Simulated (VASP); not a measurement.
# CeO2 (Fm-3m) in VASP: notebook

CeO2 is run at these levels: PBE+U; tasks: single point.

Program: VASP 6.6.1. These are calculated values, not measurements. Logs are shortened: lines on timing, memory, paths and dates and some standing lists are left out, and cuts for length are marked.

**1. The cell of the first run**

It takes space group Fm-3m (No. 225, cubic). Conventional cell: a = 5.411 Å, b = 5.411 Å, c = 5.411 Å, α = 90.00°, β = 90.00°, γ = 90.00°. Within 3.1 Å of Ce (site symmetry m-3m) lie 8 O at 2.34 Å. O (site symmetry -43m) has 4 Ce at 2.34 Å and 6 O at 2.71 Å within 3.1 Å.

**2. Single point, PBE+U, collinear spin, ferromagnetic start**

The input, INCAR:

```
  PREC = Accurate
  ENCUT = 600
  EDIFF = 1E-6
  ISMEAR = -1
  SIGMA = 0.1
  LREAL = F
  LASPH = T
  NELM = 200
  ALGO = Normal
  ISIF = 2
  LWAVE = F
  LCHARG = F
  ISPIN = 2
  MAGMOM = 1 0 0
  LORBIT = 11
  LMAXMIX = 6
  LDAU = T
  LDAUTYPE = 2
  LDAUL = 3 -1
  LDAUU = 5.4 0
  LDAUJ = 0 0
  LDAUPRINT = 1
  GGA = PE
  NBANDS = 23
  GGA_COMPAT = F
```

The input, KPOINTS:

```
regular mesh
0
Gamma
  6 6 6
```

The input, POSCAR:

```
CeO2
1.0
    0.0000000000      2.7055000000      2.7055000000
    2.7055000000      0.0000000000      2.7055000000
    2.7055000000      2.7055000000      0.0000000000
Ce O
1 2
Direct
    0.0000000000      0.0000000000      0.0000000000
    0.2500000000      0.2500000000      0.2500000000
    0.7500000000      0.7500000000      0.7500000000
```

Potentials or basis: VASP PAW PBE potentials, release 64 (Ce, O).

Launch:

```console
$ cat potpaw_PBE.64/Ce/POTCAR potpaw_PBE.64/O/POTCAR > POTCAR
$ mpirun -np 1 vasp_std > vasp.out
```

OUTCAR:

```text
PREC = Accurate
   ENCUT = 600
   EDIFF = 1E-6
   ISMEAR = -1
   LREAL = F
   LASPH = T
   NELM = 200
   ISIF = 2
   ISPIN = 2
   LORBIT = 11
   GGA = PE

 ion  position               nearest neighbor table
   1  0.000  0.000  0.000-   3 2.34   3 2.34   3 2.34   2 2.34   2 2.34   2 2.34   3 2.34   2 2.34

   2  0.250  0.250  0.250-   1 2.34   1 2.34   1 2.34   1 2.34
   3  0.750  0.750  0.750-   1 2.34   1 2.34   1 2.34   1 2.34

  LATTYP: Found a face centered cubic cell.
 ALAT       =     5.4110000000

  Lattice vectors:

 A1 = (   0.0000000000,   2.7055000000,   2.7055000000)
 A2 = (   2.7055000000,   0.0000000000,   2.7055000000)
 A3 = (   2.7055000000,   2.7055000000,   0.0000000000)

Analysis of symmetry for initial positions (statically):
=====================================================================
 Subroutine PRICEL returns:
 Original cell was already a primitive cell.

 Routine SETGRP: Setting up the symmetry group for a
 face centered cubic supercell.

 Subroutine GETGRP returns: Found 48 space group operations
 (whereof 48 operations were pure point group operations)
 out of a pool of 48 trial point group operations.

The static configuration has the point symmetry O_h .

Analysis of symmetry for dynamics (positions and initial velocities):
=====================================================================
 Subroutine PRICEL returns:
 Original cell was already a primitive cell.

 Routine SETGRP: Setting up the symmetry group for a
 face centered cubic supercell.

 Subroutine GETGRP returns: Found 48 space group operations
 (whereof 48 operations were pure point group operations)
 out of a pool of 48 trial point group operations.

The dynamic configuration has the point symmetry O_h .

Analysis of structural, dynamic, and magnetic symmetry:
=====================================================================
 Subroutine PRICEL returns:
 Original cell was already a primitive cell.

 Routine SETGRP: Setting up the symmetry group for a
 face centered cubic supercell.

[... 178 lines left out ...]
  o =  0.0465  v = -0.0035 -0.0000 -0.0027 -0.9999  0.0065  0.0000 -0.0084  0.0000  0.0000  0.0000  0.0000  0.0000  0.0000  0.0000      0.0000  0.0000  0.0000  0.0000  0.0000  0.0000  0.0000  0.0000  0.0000  0.0000  0.0000  0.0000  0.0000  0.0000
  o =  0.1382  v =  0.0000  0.0000  0.0000  0.0000  0.0000  0.0000  0.0000  0.0000 -1.0000 -0.0000 -0.0000 -0.0000 -0.0000  0.0000      0.0000  0.0000  0.0000  0.0000  0.0000  0.0000  0.0000  0.0000  0.0000  0.0000  0.0000  0.0000  0.0000  0.0000
  o =  0.1382  v =  0.0000 -1.0000 -0.0000  0.0000 -0.0000  0.0000  0.0000  0.0000  0.0000  0.0000  0.0000  0.0000  0.0000  0.0000      0.0000  0.0000  0.0000  0.0000  0.0000  0.0000  0.0000  0.0000  0.0000  0.0000  0.0000  0.0000  0.0000  0.0000

 number of electron      23.9999997 magnetization      -0.0000316

 Free energy of the ion-electron system (eV)
  ---------------------------------------------------
  ext. energy  EPLUGINS =         0.00000000
  ---------------------------------------------------
  free energy    TOTEN  =       -24.13314657 eV

  energy without entropy =      -24.13314235  energy(sigma->0) =      -24.13314446

 E-fermi :   6.8841     XC(G=0): -11.3543

 val. band max:        5.5674218126   @ k =   0.5000   0.3333   0.1667
 cond. band min:       8.1644594252   @ k =   0.5000   0.0000   0.0000
 fundamental gap:      2.5970376126
 Fermi energy:         6.8840507021

 spin component 1

 k-point     1 :       0.0000    0.0000    0.0000
  band No.  band energies     occupation
      1     -27.8651      1.00000
      2     -10.7643      1.00000
      3      -9.8602      1.00000
      4      -9.8602      1.00000
      5      -9.8602      1.00000
      6      -9.6737      1.00000
[... 405 lines left out ...]
     22      13.7717      0.00000
     23      14.7742      0.00000
 Fermi energy:         6.8840507021

 spin component 2

 k-point     1 :       0.0000    0.0000    0.0000
  band No.  band energies     occupation
      1     -27.8651      1.00000
      2     -10.7643      1.00000
      3      -9.8602      1.00000
      4      -9.8602      1.00000
      5      -9.8602      1.00000
      6      -9.6737      1.00000
[... 405 lines left out ...]
     22      13.7717      0.00000
     23      14.7741      0.00000

------------------------ aborting loop because EDIFF is reached ----------------------------------------

  FORCE on cell =-STRESS in cart. coord.  units (eV):
  Direction    XX          YY          ZZ          XY          YZ          ZX
  --------------------------------------------------------------------------------------
  -------------------------------------------------------------------------------------
  Total        2.5623794      2.5623794      2.5623794      0.0000000     -0.0000000      0.0000000
  in kB      103.6528873    103.6528873    103.6528873      0.0000000     -0.0000000      0.0000000
  external PRESSURE =     103.6528873 kB  Pullay stress =       0.0000000 kB

 VOLUME and BASIS-vectors are now :
 -----------------------------------------------------------------------------
  energy-cutoff  :      600.00
  volume of cell :       39.61
      direct lattice vectors                 reciprocal lattice vectors
     0.000000000  2.705500000  2.705500000    -0.184808723  0.184808723  0.184808723
     2.705500000  0.000000000  2.705500000     0.184808723 -0.184808723  0.184808723
     2.705500000  2.705500000  0.000000000     0.184808723  0.184808723 -0.184808723

 POSITION                                       TOTAL-FORCE (eV/Angst)
 -----------------------------------------------------------------------------------
      0.00000      0.00000      0.00000        -0.000000      0.000000     -0.000000
      1.35275      1.35275      1.35275        -0.000000     -0.000000      0.000000
      4.05825      4.05825      4.05825         0.000000      0.000000     -0.000000
 -----------------------------------------------------------------------------------
    total drift:                                0.000000     -0.000000      0.000000

  FREE ENERGIE OF THE ION-ELECTRON SYSTEM (eV)
  ---------------------------------------------------
  free  energy   TOTEN  =       -24.1331465675 eV

  energy  without entropy=      -24.1331423548  energy(sigma->0) =      -24.13314446

 total charge

# of ion       s       p       d       f       tot
--------------------------------------------------
    1        2.017   5.825   0.979   0.700   9.521
    2        1.570   3.473   0.000   0.000   5.043
    3        1.570   3.473   0.000   0.000   5.043
--------------------------------------------------
tot          5.157  12.771   0.979   0.700  19.608

 magnetization (x)

# of ion       s       p       d       f       tot
--------------------------------------------------
    1        0.000   0.000   0.000  -0.000  -0.000
    2        0.000   0.000   0.000   0.000   0.000
    3        0.000   0.000   0.000   0.000   0.000
--------------------------------------------------
tot          0.000   0.000   0.000  -0.000  -0.000
```

Wall time 44 s (1 thread of Intel Xeon 8481C, shared host); peak memory 0.23 GiB.

What came out:

| Property | Result |
| --- | --- |
| Free energy | -24.1331 eV |
| Pressure | 10.4 GPa |
| Band gap on the k mesh | 2.60 eV (least direct gap 2.75 eV) |
| Net moment | 0.00 μB per cell |
| Valence electrons inside the program's atomic spheres | Ce 9.52; O 5.04 |

Levels at points of the mesh, in eV from the valence-band top:
Spin up:
```
           k point  band 9  band 10  band 11  band 12  band 13  band 14  band 15  band 16
(0.00, 0.00, 0.00)   -3.94    -0.34    -0.34    -0.34     2.79     3.15     3.15     3.15
(0.50, 0.00, 0.00)   -1.21    -1.20    -0.62    -0.62     2.60     2.95     2.95     3.16
(0.50, 0.50, 0.00)   -1.15    -0.79    -0.79    -0.39     2.86     2.86     2.86     3.01
```
Spin down:
| k point | band 10 | band 11 | band 12 | band 13 | band 14 | band 15 |
| --- | --- | --- | --- | --- | --- | --- |
| (0.00, 0.00, 0.00) | -0.34 | -0.34 | -0.34 | 2.79 | 3.15 | 3.15 |
| (0.50, 0.00, 0.00) | -1.20 | -0.62 | -0.62 | 2.60 | 2.95 | 2.95 |
| (0.50, 0.50, 0.00) | -0.79 | -0.79 | -0.39 | 2.86 | 2.86 | 2.86 |

Eigenvalues of the final occupation matrices:
```
    site  spin  trace                         eigenvalues
site 1 f     1   0.36  0.03 0.03 0.03 0.05 0.05 0.05 0.14
site 1 f     2   0.36  0.03 0.03 0.03 0.05 0.05 0.05 0.14
```

Caveat: the magnetic or orbital state may not be the lowest; the cell stands under pressure; the moments typed at the start vanished in this run; spin-orbit coupling is left out, which moves the levels of the heavy elements. A k mesh can miss the band edges.

**3. Single point, PBE+U, collinear spin, ferromagnetic start**

The input, INCAR:

```
SYSTEM = CeO2
  PREC = Accurate
  ENCUT = 600
  EDIFF = 1E-6
  ISMEAR = -1
  SIGMA = 0.05
  LREAL = .FALSE.
  LASPH = .TRUE.
  NELM = 200
  ALGO = Normal
  ISIF = 2
  LWAVE = .FALSE.
  LCHARG = .FALSE.
  ISPIN = 2
  MAGMOM = 1 0 0
  LORBIT = 11
  LMAXMIX = 6
  LDAU = .TRUE.
  LDAUTYPE = 2
  LDAUL = 3 -1
  LDAUU = 5.4 0
  LDAUJ = 0 0
  LDAUPRINT = 1
  GGA = PE
  NBANDS = 23
  GGA_COMPAT = .FALSE.
```

The input, KPOINTS:

```
regular mesh
0
G
  6 6 6
  0 0 0
```

POSCAR is that of step 2.

Potentials or basis: VASP PAW PBE potentials, release 64 (Ce, O).

Launch:

```console
$ cat potpaw_PBE.64/Ce/POTCAR potpaw_PBE.64/O/POTCAR > POTCAR
$ mpirun -np 1 vasp_std > vasp.out
```

OUTCAR:

```text
SYSTEM = CeO2
   PREC = Accurate
   ENCUT = 600
   EDIFF = 1E-6
   ISMEAR = -1
   LREAL = .FALSE.
   LASPH = .TRUE.
   NELM = 200
   ISIF = 2
   ISPIN = 2
   LORBIT = 11
   GGA = PE

 ion  position               nearest neighbor table
   1  0.000  0.000  0.000-   3 2.34   3 2.34   3 2.34   2 2.34   2 2.34   2 2.34   3 2.34   2 2.34

   2  0.250  0.250  0.250-   1 2.34   1 2.34   1 2.34   1 2.34
   3  0.750  0.750  0.750-   1 2.34   1 2.34   1 2.34   1 2.34

  LATTYP: Found a face centered cubic cell.
 ALAT       =     5.4110000000

  Lattice vectors:

 A1 = (   0.0000000000,   2.7055000000,   2.7055000000)
 A2 = (   2.7055000000,   0.0000000000,   2.7055000000)
 A3 = (   2.7055000000,   2.7055000000,   0.0000000000)

Analysis of symmetry for initial positions (statically):
=====================================================================
 Subroutine PRICEL returns:
 Original cell was already a primitive cell.

 Routine SETGRP: Setting up the symmetry group for a
 face centered cubic supercell.

 Subroutine GETGRP returns: Found 48 space group operations
 (whereof 48 operations were pure point group operations)
 out of a pool of 48 trial point group operations.

The static configuration has the point symmetry O_h .

Analysis of symmetry for dynamics (positions and initial velocities):
=====================================================================
 Subroutine PRICEL returns:
 Original cell was already a primitive cell.

 Routine SETGRP: Setting up the symmetry group for a
 face centered cubic supercell.

 Subroutine GETGRP returns: Found 48 space group operations
 (whereof 48 operations were pure point group operations)
 out of a pool of 48 trial point group operations.

The dynamic configuration has the point symmetry O_h .

Analysis of structural, dynamic, and magnetic symmetry:
=====================================================================
 Subroutine PRICEL returns:
 Original cell was already a primitive cell.

 Routine SETGRP: Setting up the symmetry group for a
 face centered cubic supercell.

 Subroutine GETGRP returns: Found 48 space group operations
 (whereof 48 operations were pure point group operations)
 out of a pool of 48 trial point group operations.

[... 166 lines left out ...]
  o =  0.0261  v = -0.0189 -0.0000  0.0244  0.0000 -0.0827  0.9940 -0.0641  0.0000  0.0000  0.0000  0.0000  0.0000  0.0000  0.0000      0.0000  0.0000  0.0000  0.0000  0.0000  0.0000  0.0000  0.0000  0.0000  0.0000  0.0000  0.0000  0.0000  0.0000
  o =  0.0261  v = -0.0799 -0.0000  0.1032  0.0000  0.7798  0.0998  0.6041  0.0000  0.0000  0.0000  0.0000  0.0000  0.0000  0.0000      0.0000  0.0000  0.0000  0.0000  0.0000  0.0000  0.0000  0.0000  0.0000  0.0000  0.0000  0.0000  0.0000  0.0000
  o =  0.0261  v =  0.6068  0.0000 -0.7834 -0.0000  0.1001  0.0441  0.0776  0.0000  0.0000  0.0000  0.0000  0.0000  0.0000  0.0000      0.0000  0.0000  0.0000  0.0000  0.0000  0.0000  0.0000  0.0000  0.0000  0.0000  0.0000  0.0000  0.0000  0.0000
  o =  0.0465  v =  0.0000  0.0000  0.0000  0.0000  0.0000  0.0000  0.0000  0.7905  0.0000  0.6123  0.0083 -0.0045 -0.0000  0.0058      0.0000  0.0000  0.0000  0.0000  0.0000  0.0000  0.0000  0.0000  0.0000  0.0000  0.0000  0.0000  0.0000  0.0000
  o =  0.0465  v =  0.0000  0.0000  0.0000  0.0000  0.0000  0.0000  0.0000  0.0058  0.0000  0.0045 -0.0080  0.6123  0.0000 -0.7905      0.0000  0.0000  0.0000  0.0000  0.0000  0.0000  0.0000  0.0000  0.0000  0.0000  0.0000  0.0000  0.0000  0.0000
  o =  0.0465  v =  0.0000  0.0000  0.0000  0.0000  0.0000  0.0000  0.0000 -0.0065  0.0000 -0.0051  0.9999  0.0050 -0.0000 -0.0064      0.0000  0.0000  0.0000  0.0000  0.0000  0.0000  0.0000  0.0000  0.0000  0.0000  0.0000  0.0000  0.0000  0.0000
  o =  0.0465  v =  0.7906  0.0000  0.6124  0.0050 -0.0027 -0.0000  0.0034  0.0000  0.0000  0.0000  0.0000  0.0000  0.0000  0.0000      0.0000  0.0000  0.0000  0.0000  0.0000  0.0000  0.0000  0.0000  0.0000  0.0000  0.0000  0.0000  0.0000  0.0000
  o =  0.0465  v =  0.0034  0.0000  0.0026  0.0134  0.6123  0.0000 -0.7905  0.0000  0.0000  0.0000  0.0000  0.0000  0.0000  0.0000      0.0000  0.0000  0.0000  0.0000  0.0000  0.0000  0.0000  0.0000  0.0000  0.0000  0.0000  0.0000  0.0000  0.0000
  o =  0.0465  v = -0.0040  0.0000 -0.0031  0.9999 -0.0082 -0.0000  0.0106  0.0000  0.0000  0.0000  0.0000  0.0000  0.0000  0.0000      0.0000  0.0000  0.0000  0.0000  0.0000  0.0000  0.0000  0.0000  0.0000  0.0000  0.0000  0.0000  0.0000  0.0000
  o =  0.1382  v =  0.0000  0.0000  0.0000  0.0000  0.0000  0.0000  0.0000 -0.0000  1.0000  0.0000 -0.0000 -0.0000 -0.0000  0.0000      0.0000  0.0000  0.0000  0.0000  0.0000  0.0000  0.0000  0.0000  0.0000  0.0000  0.0000  0.0000  0.0000  0.0000
  o =  0.1382  v = -0.0000  1.0000  0.0000 -0.0000 -0.0000  0.0000  0.0000  0.0000  0.0000  0.0000  0.0000  0.0000  0.0000  0.0000      0.0000  0.0000  0.0000  0.0000  0.0000  0.0000  0.0000  0.0000  0.0000  0.0000  0.0000  0.0000  0.0000  0.0000

 number of electron      23.9999997 magnetization      -0.0000386

 Free energy of the ion-electron system (eV)
  ---------------------------------------------------
  ext. energy  EPLUGINS =         0.00000000
  ---------------------------------------------------
  free energy    TOTEN  =       -24.13314636 eV

  energy without entropy =      -24.13314636  energy(sigma->0) =      -24.13314636

 E-fermi :   6.8108     XC(G=0): -11.3543

 val. band max:        5.5674238566   @ k =   0.5000   0.3333   0.1667
 cond. band min:       8.1646117433   @ k =   0.5000   0.0000   0.0000
 fundamental gap:      2.5971878866
 Fermi energy:         6.8107837429

 spin component 1

 k-point     1 :       0.0000    0.0000    0.0000
  band No.  band energies     occupation
      1     -27.8650      1.00000
      2     -10.7643      1.00000
      3      -9.8601      1.00000
      4      -9.8601      1.00000
      5      -9.8601      1.00000
      6      -9.6737      1.00000
[... 405 lines left out ...]
     22      13.7718      0.00000
     23      14.7742      0.00000
 Fermi energy:         6.8107837429

 spin component 2

 k-point     1 :       0.0000    0.0000    0.0000
  band No.  band energies     occupation
      1     -27.8650      1.00000
      2     -10.7643      1.00000
      3      -9.8602      1.00000
      4      -9.8602      1.00000
      5      -9.8602      1.00000
      6      -9.6737      1.00000
[... 405 lines left out ...]
     22      13.7718      0.00000
     23      14.7742      0.00000

------------------------ aborting loop because EDIFF is reached ----------------------------------------

  FORCE on cell =-STRESS in cart. coord.  units (eV):
  Direction    XX          YY          ZZ          XY          YZ          ZX
  --------------------------------------------------------------------------------------
  -------------------------------------------------------------------------------------
  Total        2.5608050      2.5608050      2.5608050      0.0000000      0.0000000     -0.0000000
  in kB      103.5892019    103.5892019    103.5892019      0.0000000      0.0000000     -0.0000000
  external PRESSURE =     103.5892019 kB  Pullay stress =       0.0000000 kB

 VOLUME and BASIS-vectors are now :
 -----------------------------------------------------------------------------
  energy-cutoff  :      600.00
  volume of cell :       39.61
      direct lattice vectors                 reciprocal lattice vectors
     0.000000000  2.705500000  2.705500000    -0.184808723  0.184808723  0.184808723
     2.705500000  0.000000000  2.705500000     0.184808723 -0.184808723  0.184808723
     2.705500000  2.705500000  0.000000000     0.184808723  0.184808723 -0.184808723

 POSITION                                       TOTAL-FORCE (eV/Angst)
 -----------------------------------------------------------------------------------
      0.00000      0.00000      0.00000         0.000000      0.000000      0.000000
      1.35275      1.35275      1.35275        -0.000000     -0.000000      0.000000
      4.05825      4.05825      4.05825         0.000000      0.000000     -0.000000
 -----------------------------------------------------------------------------------
    total drift:                                0.000000     -0.000000      0.000000

  FREE ENERGIE OF THE ION-ELECTRON SYSTEM (eV)
  ---------------------------------------------------
  free  energy   TOTEN  =       -24.1331463597 eV

  energy  without entropy=      -24.1331463597  energy(sigma->0) =      -24.13314636

 total charge

# of ion       s       p       d       f       tot
--------------------------------------------------
    1        2.017   5.825   0.979   0.700   9.521
    2        1.570   3.473   0.000   0.000   5.043
    3        1.570   3.473   0.000   0.000   5.043
--------------------------------------------------
tot          5.157  12.771   0.979   0.700  19.608

 magnetization (x)

# of ion       s       p       d       f       tot
--------------------------------------------------
    1       -0.000   0.000   0.000  -0.000  -0.000
    2        0.000   0.000   0.000   0.000   0.000
    3        0.000   0.000   0.000   0.000   0.000
--------------------------------------------------
tot         -0.000   0.000   0.000  -0.000  -0.000
```

It took 45 s on 1 thread of Intel Xeon 8481C, shared host; peak memory 0.23 GiB.

What came out:

```
Free energy                                           : -24.1331 eV
Pressure                                              : 10.4 GPa
Band gap on the k mesh                                : 2.60 eV (least direct gap 2.75 eV)
Net moment                                            : 0.00 μB per cell
Valence electrons inside the program's atomic spheres : Ce 9.52; O 5.04
```

Eigenvalues of the final occupation matrices:
| site | spin | trace | eigenvalues |
| --- | --- | --- | --- |
| site 1 f | 1 | 0.36 | 0.03 0.03 0.03 0.05 0.05 0.05 0.14 |
| site 1 f | 2 | 0.36 | 0.03 0.03 0.03 0.05 0.05 0.05 0.14 |

Caveat: the magnetic or orbital state may not be the lowest; the cell stands under pressure; the moments typed at the start vanished in this run; spin-orbit coupling is left out, which moves the levels of the heavy elements. The state reached can hang on the start; a lower one may exist.
